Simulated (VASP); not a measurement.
Here is a VASP 6.6.1 calculation.

Contents of POSCAR:

```
Sn
1.0
   -1.7967215098      1.7967215098      1.8440036548
    1.7967215098     -1.7967215098      1.8440036548
    1.7967215098      1.7967215098     -1.8440036548
Sn
1
Direct
    0.0000000000      0.0000000000      0.0000000000
```

The input INCAR.step1:

```
SYSTEM = Sn
PREC = Accurate
ENCUT = 550
ISMEAR = 0
SIGMA = 0.15
LREAL = .False.
LASPH = .True.
NELM = 120
NBANDS = 13
GGA = PE
ALGO = Normal
EDIFF = 1E-5
LWAVE = .True.
LCHARG = .False.
GGA_COMPAT = .False.
```

INCAR.step2

```
SYSTEM = Sn
PREC = Accurate
ENCUT = 550
EDIFF = 1E-6
ISMEAR = 0
SIGMA = 0.15
LREAL = .False.
LASPH = .True.
NELM = 120
ALGO = Normal
ISIF = 2
LWAVE = .False.
LCHARG = .False.
METAGGA = R2SCAN
LMIXTAU = .True.
NBANDS = 13
ISTART = 1
GGA_COMPAT = .False.
```

The input KPOINTS:

```
Automatic mesh
0
Gamma
  22 22 22
  0 0 0
```

Potentials or basis: VASP PAW PBE potentials, release 64 (Sn_d).

Launch:

```console
$ cat potpaw_PBE.64/Sn_d/POTCAR > POTCAR
$ cp INCAR.step1 INCAR
$ mpirun -np 1 vasp_std > vasp.out
$ cp INCAR.step2 INCAR
$ mpirun -np 1 vasp_std > vasp.out
```

**Question.** What does it give for the band gap on the k mesh?

**Answer.** Zero (bands 7 and 8 overlap by 12.73 eV).

**Question.** What does it give for the pressure?

**Answer.** 8.7 GPa.

Stress tensor (GPa, compression positive):
```
8.68 0.00 0.00
0.00 8.68 0.00
0.00 0.00 8.61
```

Caveat: the cell differs from its parent crystal (strain -0.050 along x and y, -0.025 along z); the cell stands under pressure; the PAW data sets were made with another functional, which shifts forces and pressure a little; spin-orbit coupling is left out, which moves the levels of the heavy elements.

Run time: the r2SCAN single point behind this took 19 min (wall time) on one MPI rank of virtual AMD Turin. The host was shared, so the time is rough.
